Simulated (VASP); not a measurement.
## KReSe2: single point with PBE

The system is KReSe2.

```
K Re Se
1.0
     1.97744    1.14168    7.17886
    -1.97744    1.14168    7.17886
     0.00000   -2.28335    7.17886
K Re Se
1 1 2
Direct
  0.50000 0.50000 0.50000
  0.00000 0.00000 0.00000
  0.26670 0.26670 0.26670
  0.73330 0.73330 0.73330
```

```json
{"Program": "VASP 6.6.1", "Task": "single point", "Functional": "PBE", "Potentials or basis": "VASP PAW PBE potentials, release 64 (K_sv, Re, Se)", "Cutoff": "520 eV", "k mesh": "8 × 8 × 8", "Occupations": "fermi-dirac, width 0.05 eV", "Spin": "no spin polarisation", "Dipole correction": "no", "Further INCAR settings": "ALGO = Normal; EDIFF = 1e-06; NBANDS = 22"}
```

* Pressure: -5.9 GPa
* Largest force: 1.927 eV/Å
* Band gap on the k mesh: zero (bands 14 and 15 overlap by 0.57 eV)

Forces in eV/Å, atoms in the order of the input:
```
K    0.000  0.000  0.000
Re   0.000  0.000  0.000
Se   0.000  0.000  1.927
Se   0.000  0.000 -1.927
```

Levels at points of the mesh, in eV from the Fermi level:
```tsv
k point	band 10	band 11	band 12	band 13	band 14	band 15	band 16	band 17	band 18	band 19
(0.00, 0.00, 0.00)	-1.61	-1.34	-1.34	-0.94	-0.94	-0.51	1.81	2.09	2.09	3.70
(0.50, 0.00, 0.00)	-3.60	-3.00	-2.68	-1.09	-0.13	-0.11	2.33	2.41	3.19	4.19
(0.50, 0.50, 0.00)	-3.69	-2.57	-2.52	-1.27	-0.13	-0.11	2.17	2.39	2.80	3.75
(0.50, 0.50, 0.50)	-2.77	-1.50	-1.50	-0.92	-0.92	-0.43	2.50	2.50	3.18	4.10
```

Run time: 14 min on 1 thread of Intel Xeon 8259CL, with other jobs on the host, peak memory 0.51 GiB.

Caveat: the cell stands under tension; spin-orbit coupling is left out, which moves the levels of the heavy elements; forces of over 1 eV/Å act on the atoms, so gaps and moduli don't describe the material at rest.
